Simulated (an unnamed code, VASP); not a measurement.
**Two plane-wave programs on Bi**

File INCAR:

```
SYSTEM = Bi
PREC = Accurate
ENCUT = 520
EDIFF = 1E-7
ISMEAR = 0
SIGMA = 0.15
LREAL = .False.
LASPH = .True.
NELM = 100
ALGO = Fast
ISIF = 2
LWAVE = .False.
LCHARG = .True.
GGA = PS
LELF = .True.
LVHAR = .True.
NBANDS = 22
```

KPOINTS

```
regular mesh
0
Gamma
  12 12 4
  0 0 0
```

The input POSCAR:

```
Bi
1.0
    4.5390002997      0.0000000000      0.0000000000
   -2.2695001499      3.9308895673      0.0000000000
    0.0000000000      0.0000000000     12.1838700000
Bi
2
Direct
    0.3333333333      0.6666666667      0.2500000000
    0.6666666667      0.3333333333      0.7500000000
```

Input for the unnamed code:

```yaml
crystal:
  lattice:
    - [4.5390002997, 0.0, 0.0]
    - [-2.2695001499, 3.9308895673, 0.0]
    - [0.0, 0.0, 12.18387]
  atoms:
    - { symbol: Bi, position: [0.3333333333, 0.6666666667, 0.25] }
    - { symbol: Bi, position: [0.6666666667, 0.3333333333, 0.75] }
basis:
  ecutwfc: 420
kpoints:
  mp_grid: { grid: [12, 12, 4] }
hamiltonian:
  xc: pbesol
scf:
  occupations: { method: gaussian, width: 0.15 }
output:
  forces: true
  stress: true
  eigenvalues: true
```

Change from the starting cell: strain +0.000 along x and y, +0.030 along z, atoms carried along.

Alike in both runs: task single point; functional PBEsol; k mesh 12 × 12 × 4; occupations gaussian, width 0.15 eV; no spin polarisation.

```csv
,VASP,unnamed code
version,VASP 6.6.1,unnamed code
potentials or method,"VASP PAW PBE potentials, release 64 (Bi_d)","scalar-relativistic, plane waves, PAW"
plane-wave cutoff (eV),520,420
valence electrons in the cell,30,30
```

```tsv
	VASP	unnamed code	unnamed code less VASP
gap on the k mesh at the Fermi level (eV)	none	none	-
pressure (GPa)	-3.4	-3.3	+0.02
traceless stress, the component that is largest in VASP (GPa)	3.09	3.09	+0.001
```

VASP's potentials were made for PBE, not for PBEsol. A gap of «none» marks a metal or a gap that the smearing closes.

Neither program's run includes spin-orbit coupling.
